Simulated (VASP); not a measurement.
# Ba (Im-3m) in VASP: notebook

Runs on Ba. Level: RPBE+D3(BJ). Tasks: single point.

All numbers are computed with VASP 6.6.1; they aren't measurements. Logs are shortened: lines on timing, memory, paths and dates and some standing lists are left out, and cuts for length are marked.

## 1. The cell of the first run

The structure is cubic, space group Im-3m (No. 229). The conventional cell has a = 4.911 Å, b = 4.911 Å, c = 4.911 Å, α = 90.00°, β = 90.00°, γ = 90.00°. Within 5.6 Å of Ba (site symmetry m-3m) lie 14 Ba at 4.25 to 4.91 Å.

## 2. Single point, RPBE+D3(BJ), non-collinear spin, typed start (59.21 Å³/atom)

The input, INCAR:

```
PREC     = Accurate       # precision mode
ENCUT    = 520            # plane-wave cutoff, eV
EDIFF    = 1E-6           # SCF threshold, eV
ISMEAR   = -1             # smearing method
SIGMA    = 0.1            # smearing width, eV
LREAL    = F              # projectors in reciprocal space
LASPH    = T              # aspherical terms in the spheres
NELM     = 150            # most SCF steps
ALGO     = Fast           # electronic algorithm
ISIF     = 2              # what is computed and relaxed
LWAVE    = F              # write WAVECAR
LCHARG   = T              # write CHGCAR
LNONCOLLINEAR= T              # non-collinear magnetism
MAGMOM   = 0.354 0.354 0  # initial moments
LORBIT   = 11             # projections on sites
GGA      = RP             # functional
IVDW     = 12             # dispersion correction
LVHAR    = T            
NBANDS   = 21             # bands
```

The input, KPOINTS:

```
Automatic mesh
0
Gamma
  6 6 6
```

The input, POSCAR:

```
Ba
1.0
   -2.4553325815      2.4553325815      2.4553325815
    2.4553325815     -2.4553325815      2.4553325815
    2.4553325815      2.4553325815     -2.4553325815
Ba
1
Direct
    0.0000000000      0.0000000000      0.0000000000
```

Potentials or basis: VASP PAW PBE potentials, release 64 (Ba_sv).

The run is started by

```bash
$ cat potpaw_PBE.64/Ba_sv/POTCAR > POTCAR
$ mpirun -np 1 vasp_ncl > vasp.out
```

OUTCAR:

```text
PREC = Accurate
   ENCUT = 520
   EDIFF = 1E-6
   ISMEAR = -1
   LREAL = F
   LASPH = T
   NELM = 150
   ISIF = 2
   LNONCOLLINEAR = T
   LORBIT = 11
   GGA = RP
   IVDW = 12
 IVDW          = 12

 ion  position               nearest neighbor table
   1  0.000  0.000  0.000-

  LATTYP: Found a body centered cubic cell.
 ALAT       =     4.9106651630

  Lattice vectors:

 A1 = (  -2.4553325815,   2.4553325815,   2.4553325815)
 A2 = (   2.4553325815,  -2.4553325815,   2.4553325815)
 A3 = (   2.4553325815,   2.4553325815,  -2.4553325815)

Analysis of symmetry for initial positions (statically):
=====================================================================
 Subroutine PRICEL returns:
 Original cell was already a primitive cell.

 Routine SETGRP: Setting up the symmetry group for a
 body centered cubic supercell.

 Subroutine GETGRP returns: Found 48 space group operations
 (whereof 48 operations were pure point group operations)
 out of a pool of 48 trial point group operations.

The static configuration has the point symmetry O_h .

Analysis of symmetry for dynamics (positions and initial velocities):
=====================================================================
 Subroutine PRICEL returns:
 Original cell was already a primitive cell.

 Routine SETGRP: Setting up the symmetry group for a
 body centered cubic supercell.

 Subroutine GETGRP returns: Found 48 space group operations
 (whereof 48 operations were pure point group operations)
 out of a pool of 48 trial point group operations.

The dynamic configuration has the point symmetry O_h .

Analysis of structural, dynamic, and magnetic symmetry:
=====================================================================
 Subroutine PRICEL returns:
 Original cell was already a primitive cell.

 Routine SETGRP: Setting up the symmetry group for a
 body centered cubic supercell.

 Subroutine GETGRP returns: Found  4 space group operations
 (whereof  4 operations were pure point group operations)
 out of a pool of 48 trial point group operations.

The overall configuration has the point symmetry C_2h.

 Subroutine INISYM returns: Found  4 space group operations
 (whereof  4 operations are pure point group operations),
 and found     1 'primitive' translations

----------------------------------------------------------------------------------------

                                     Primitive cell

[... 102 lines left out ...]
   EFERMI =   0.00;   METHOD = LEGACY
   ISMEAR =    -1;   SIGMA  =   0.10  broadening in eV -4-tet -1-fermi 0-gaus
   EFERMI_NEDOS =   21; number of points for ismear=-14 and -15
   IALGO  =     68    algorithm
   IMIX   =      4    mixing-type and parameters
     AMIX     =   0.40;   BMIX     =  1.00
     AMIX_MAG =   1.60;   BMIX_MAG =  1.00
  volume/ion in A,a.u.               =      59.21       399.57
  Fermi-wavevector in a.u.,A,eV,Ry     =   0.904922  1.710055 11.141592  0.818884
  Thomas-Fermi vector in A             =   2.028427
   LORBIT       =     11    0 simple, 1 ext, 2 COOP (PROOUT), +10 PAW based schemes
   GGA     = RP    functional components
   LHFCALC =     F    Hartree Fock is set to
   AEXX    =    0.0000 exact exchange contribution
   IVDW    =    12    specifies the selected vdW correction
   LEPSILON=     F    determine dielectric tensor
   LRPA    =     F    only Hartree local field effects (RPA)
 RMM-DIIS sequential band-by-band and
  energy-cutoff  :      520.00
  volume of cell :       59.21
 maximum number of plane-waves:      3276
   NGX = 15   NGY = 15   NGZ = 15

 number of electron      10.0000000 magnetization      -0.0000376     -0.0000376      0.0000000

 number of electron      10.0000000 magnetization       0.0000465      0.0000465     -0.0000000

 number of electron      10.0000000 magnetization       0.0000639      0.0000639      0.0000000

 Free energy of the ion-electron system (eV)
  ---------------------------------------------------
  ext. energy  EPLUGINS =         0.00000000
  ---------------------------------------------------
  free energy    TOTEN  =        -1.66506145 eV

  energy without entropy =       -1.61544839  energy(sigma->0) =       -1.64025492

 E-fermi :   1.9984     XC(G=0):  -7.4975

 val. band max:        1.9412173022   @ k =  -0.3333   0.3333   0.3333
 cond. band min:       2.0637814756   @ k =   0.1667   0.1667   0.3333
 fundamental gap:      0.1225641734
 Fermi energy:         1.9983963102

 k-point     1 :       0.0000    0.0000    0.0000
  band No.  band energies     occupation
      1     -26.8487      1.00000
      2     -26.8487      1.00000
      3     -11.7743      1.00000
      4     -11.7743      1.00000
      5     -11.7743      1.00000
      6     -11.7743      1.00000
[... 565 lines left out ...]
     20       7.2984      0.00000
     21       8.4882      0.00000

 [... further k-points ...]

------------------------ aborting loop because EDIFF is reached ----------------------------------------

 Edisp (eV)   -1.44631

 E8    (eV) :    -1.1197

  FORCE on cell =-STRESS in cart. coord.  units (eV):
  Direction    XX          YY          ZZ          XY          YZ          ZX
  --------------------------------------------------------------------------------------
  -------------------------------------------------------------------------------------
  Total      -2.19172    -2.19172    -2.19169     0.00003     0.00001    -0.00001
  in kB     -59.30676   -59.30676   -59.30615     0.00069     0.00031    -0.00031
  external pressure =      -59.31 kB  Pullay stress =        0.00 kB

 VOLUME and BASIS-vectors are now :
 -----------------------------------------------------------------------------
  energy-cutoff  :      520.00
  volume of cell :       59.21
      direct lattice vectors                 reciprocal lattice vectors
    -2.455332581  2.455332581  2.455332581     0.000000000  0.203638401  0.203638401
     2.455332581 -2.455332581  2.455332581     0.203638401  0.000000000  0.203638401
     2.455332581  2.455332581 -2.455332581     0.203638401  0.203638401  0.000000000

 POSITION                                       TOTAL-FORCE (eV/Angst)
 -----------------------------------------------------------------------------------
      0.00000      0.00000      0.00000         0.000000      0.000000      0.000000
 -----------------------------------------------------------------------------------
    total drift:                               -0.000000     -0.000000     -0.000000

  FREE ENERGIE OF THE ION-ELECTRON SYSTEM (eV)
  ---------------------------------------------------
  free  energy   TOTEN  =        -3.1113762073 eV

  energy  without entropy=       -3.0617631460  energy(sigma->0) =       -3.08656968

 total charge

# of ion       s       p       d       tot
------------------------------------------
    1        2.070   5.561   0.298   7.929

 magnetization (x)

# of ion       s       p       d       tot
------------------------------------------
    1        0.000   0.000   0.000   0.000

 magnetization (y)

# of ion       s       p       d       tot
------------------------------------------
    1        0.000   0.000   0.000   0.000

 magnetization (z)

# of ion       s       p       d       tot
------------------------------------------
    1        0.000   0.000   0.000   0.000
```

OSZICAR:

```text
N       E                     dE             d eps       ncg     rms          rms(c)
DAV:   1     0.653296203071E+02    0.65330E+02   -0.40299E+03  2856   0.791E+02
DAV:   2     0.307826313419E+01   -0.62251E+02   -0.60087E+02  3840   0.163E+02
DAV:   3    -0.141916289849E+01   -0.44974E+01   -0.44632E+01  3788   0.431E+01
DAV:   4    -0.163055102751E+01   -0.21139E+00   -0.21113E+00  4204   0.722E+00
DAV:   5    -0.163215520480E+01   -0.16042E-02   -0.16040E-02  3711   0.660E-01    0.212E+00
RMM:   6    -0.165990854471E+01   -0.27753E-01   -0.12907E-02  2958   0.864E-01    0.109E+00
RMM:   7    -0.166191338819E+01   -0.20048E-02   -0.13827E-02  3136   0.104E+00    0.494E-01
RMM:   8    -0.166448187581E+01   -0.25685E-02   -0.74229E-03  3209   0.902E-01    0.773E-02
RMM:   9    -0.166490072638E+01   -0.41885E-03   -0.11616E-03  3735   0.317E-01    0.418E-02
RMM:  10    -0.166500739487E+01   -0.10667E-03   -0.29987E-04  3984   0.131E-01    0.233E-02
RMM:  11    -0.166505628028E+01   -0.48885E-04   -0.73850E-05  3592   0.768E-02    0.151E-02
RMM:  12    -0.166506081738E+01   -0.45371E-05   -0.26368E-05  4123   0.377E-02    0.226E-03
RMM:  13    -0.166506144645E+01   -0.62908E-06   -0.64468E-06  3696   0.121E-02
   1 F= -.31113762E+01 E0= -.30865697E+01  d E =-.496131E-01  mag=     0.0000     0.0000     0.0000
```

stdout:

```text
POSCAR found type information on POSCAR Ba
 POSCAR found :  1 types and       1 ions
 scaLAPACK will be used
 -----------------------------------------------------------------------------
|                                                                             |
|                                                                             |
|     You enforced a specific xc type in the INCAR file but a different       |
|     I HOPE YOU KNOW WHAT YOU ARE DOING!                                     |
|                                                                             |
 -----------------------------------------------------------------------------

 LDA part: xc-table for (Slater+PW92), standard interpolation
 POSCAR, INCAR and KPOINTS ok, starting setup
 FFT: planning ... GRIDC
 FFT: planning ... GRID_SOFT
 FFT: planning ... GRID
 WAVECAR not read
 entering main loop
```

Run time: 74 s. Hardware: 1 thread of AMD EPYC 9R45 (Zen 5), shared host; peak memory 0.34 GiB.

Results:

| Quantity | Value |
| --- | --- |
| Free energy | -3.1114 eV |
| Pressure | -5.9 GPa |
| Band gap on the k mesh | zero (bands 10 and 11 overlap by 0.77 eV) |
| Net moment | 0.00 μB per cell |
| Valence electrons inside the program's atomic spheres | Ba 7.93 |
| Dispersion energy per atom | -1.446 eV |

Levels at points of the mesh, in eV from the Fermi level:
```
           k point  band 7  band 8  band 9  band 10  band 11  band 12  band 13  band 14
(0.00, 0.00, 0.00)  -13.77  -13.77   -2.79    -2.79     1.91     1.91     1.91     1.91
(0.50, 0.00, 0.00)  -13.78  -13.78   -0.95    -0.95     0.68     0.68     1.39     1.39
(0.00, 0.50, 0.00)  -13.78  -13.78   -0.95    -0.95     0.68     0.68     1.39     1.39
(0.00, 0.00, 0.50)  -13.78  -13.78   -0.95    -0.95     0.68     0.68     1.39     1.39
(0.50, 0.50, 0.00)  -13.78  -13.78   -0.95    -0.95     0.68     0.68     1.39     1.39
(0.50, 0.50, 0.50)  -14.15  -14.15   -0.67    -0.67    -0.67    -0.67     4.66     4.66
```

Moments on the atoms (μB; x, y, z):
```
Ba  0.00 0.00 0.00
```

Caveat: the cell stands under tension; the dispersion term is far too large for a dense solid, which distorts pressure and volume; the PAW data sets were made with another functional, which shifts forces and pressure a little; spin-orbit coupling is left out, which moves the levels of the heavy elements.

[end of part 1 of 3]

The gap in the log of VASP goes by the Fermi energy; the results here count the filled bands.